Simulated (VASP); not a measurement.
Cr:

```xyz
3
Lattice="3.4413 0.0000 0.0000 -1.7206 2.9802 0.0000 0.0000 0.0000 3.9042" Properties=species:S:1:pos:R:3 pbc="T T T"
Cr    0.7757    0.0000    1.3014
Cr   -0.3878    0.6717    2.6028
Cr    1.3328    2.3085    0.0000
```

- Program: VASP 6.6.1
- Task: relaxation of cell and atoms
- Functional: r2SCAN
- Potentials or basis: VASP PAW PBE potentials, release 64 (Cr_sv)
- Cutoff: 770 eV
- k mesh: 6 × 6 × 4
- Occupations: gaussian, width 0.1 eV
- Spin: no spin polarisation

At the start: pressure 15.1 GPa; volume 13.35 Å³/atom.

Where does the relaxation end?

Over 23 steps the energy falls by 1799.4 meV/atom and the volume is 11.23 Å³/atom (-15.8 %); space group P3_121 (No. 152, to 0.1 Å) before, Im-3m (No. 229, to 0.1 Å).

Step by step:
| step | energy change (eV) | largest force (eV/Å) | pressure (GPa) | volume (Å³) |
| --- | --- | --- | --- | --- |
| 1 | 0.0000 | 4.5030 | 15.09 | 40.04 |
| 2 | -0.8148 | 0.6900 | -27.73 | 47.75 |
| 3 | -1.0342 | 1.3924 | -18.03 | 44.80 |
| 4 | -2.1981 | 0.9037 | -5.15 | 38.48 |
| 5 | -2.3466 | 0.1557 | 7.54 | 35.93 |
| 6 | -2.8111 | 0.9506 | 1.93 | 36.33 |
| 7 | -2.9338 | 3.2187 | 11.47 | 35.85 |
| 8 | -3.0753 | 2.8676 | 3.39 | 36.39 |
| 9 | -3.2754 | 2.9465 | 1.06 | 36.66 |
| 10 | -3.5902 | 2.7152 | -3.23 | 37.14 |
| 11 | -3.7773 | 2.6531 | -3.80 | 36.88 |
| 12 | -4.3316 | 2.5578 | -4.75 | 36.12 |
| 13 | -5.1597 | 1.0997 | -4.10 | 34.61 |
| 14 | -3.8020 | 5.0271 | 41.21 | 31.73 |
| 15 | -5.2723 | 0.4513 | -1.61 | 34.10 |
| 16 | -5.2923 | 0.1483 | 0.98 | 33.75 |
| 17 | -5.2935 | 0.0292 | 0.45 | 33.82 |
| 18 | -5.3726 | 0.0722 | -0.84 | 33.85 |
| 19 | -5.3965 | 0.1073 | -1.18 | 33.85 |
| 20 | -5.3966 | 0.1102 | -1.22 | 33.85 |
| 21 | -5.3976 | 0.0522 | 1.00 | 33.59 |
| 22 | -5.3978 | 0.0693 | 0.42 | 33.66 |
| 23 | -5.3982 | 0.0193 | 0.12 | 33.69 |

Final structure:
```
CELL_PARAMETERS angstrom
3.94095 0.00000 0.00000
-1.97047 3.41296 0.00000
0.00000 0.00000 2.50510
ATOMIC_POSITIONS crystal
Cr 0.33306 0.00000 0.33333
Cr 0.00000 0.33306 0.66667
Cr 0.66694 0.66694 0.00000
```

Caveat: the k points lie up to 0.63 Å⁻¹ apart in the final cell, too coarse for converged energies and pressures of a metal; the volume moved by over 15 % at a fixed basis, so the end points are rough; the PAW data sets were made with another functional, which shifts forces and pressure a little; the run has no spin polarisation.

Run time: the r2SCAN cell relaxation behind this (3 atoms in its input) took 64 min (wall time) on one MPI rank of Intel Xeon Platinum 8488C (Sapphire Rapids). Command: `mpirun -np 1 vasp_std > vasp.out`. The host was shared with other jobs, which can slow a run.
